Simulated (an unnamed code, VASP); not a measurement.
# Two plane-wave programs on Tl

The input INCAR:

```
SYSTEM = Tl
PREC = Accurate
ENCUT = 520
EDIFF = 1E-6
ISMEAR = 0
SIGMA = 0.15
LREAL = .FALSE.
LASPH = .TRUE.
NELM = 100
ALGO = Fast
ISIF = 2
LWAVE = .FALSE.
LCHARG = .FALSE.
GGA = PS
NBANDS = 12
```

File KPOINTS:

```
regular mesh
0
G
  18 18 18
  0 0 0
```

The input POSCAR:

```
Tl
1.0
   -2.1351000000      2.1351000000      1.9410000000
    2.1351000000     -2.1351000000      1.9410000000
    2.1351000000      2.1351000000     -1.9410000000
Tl
1
Direct
    0.0000000000      0.0000000000      0.0000000000
```

Input for the unnamed code:

```yaml
crystal:
  lattice:
    - [-2.1351, 2.1351, 1.941]
    - [2.1351, -2.1351, 1.941]
    - [2.1351, 2.1351, -1.941]
  atoms:
    - { symbol: Tl, position: [0.0, 0.0, 0.0] }
basis:
  ecutwfc: 420
kpoints:
  mp_grid: { grid: [18, 18, 18] }
hamiltonian:
  xc: pbesol
scf:
  occupations: { method: gaussian, width: 0.15 }
output:
  forces: true
  stress: true
  eigenvalues: true
```

Change from the starting cell: strain +0.1000 x Voigt [1, 1, 0, 0, 0, 0], atoms carried along.

Alike in both runs: task single point; functional PBEsol; k mesh 18 × 18 × 18; occupations gaussian, width 0.15 eV; no spin polarisation.

```csv
,VASP,unnamed code
version,VASP 6.6.1,unnamed code
potentials or method,"VASP PAW PBE potentials, release 64 (Tl_d)","scalar-relativistic, plane waves, PAW"
plane-wave cutoff (eV),520,420
valence electrons in the cell,13,13
```

```csv
,VASP,unnamed code,unnamed code less VASP
gap on the k mesh at the Fermi level (eV),none,none,-
pressure (GPa),-4.4,-4.4,+0.05
"traceless stress, the component that is largest in VASP (GPa)",0.33,0.33,-0.001
```

VASP's potentials were made for PBE, not for PBEsol. A gap of «none» marks a metal or a gap that the smearing closes.

Spin-orbit coupling is off throughout.

How long it took:

- unnamed code: 9.6 s of wall time on 1 thread of an Arm Neoverse V1, started by `dft run input.yaml --threads 1 --pin off --max-ram 2560MiB --backend cpu --events-out ev --progress --plain --runs-dir out`.

Each time is that of a single run on a host shared with other jobs, which can slow it. A run may also have computed things that aren't shown. The unnamed code was a development build.
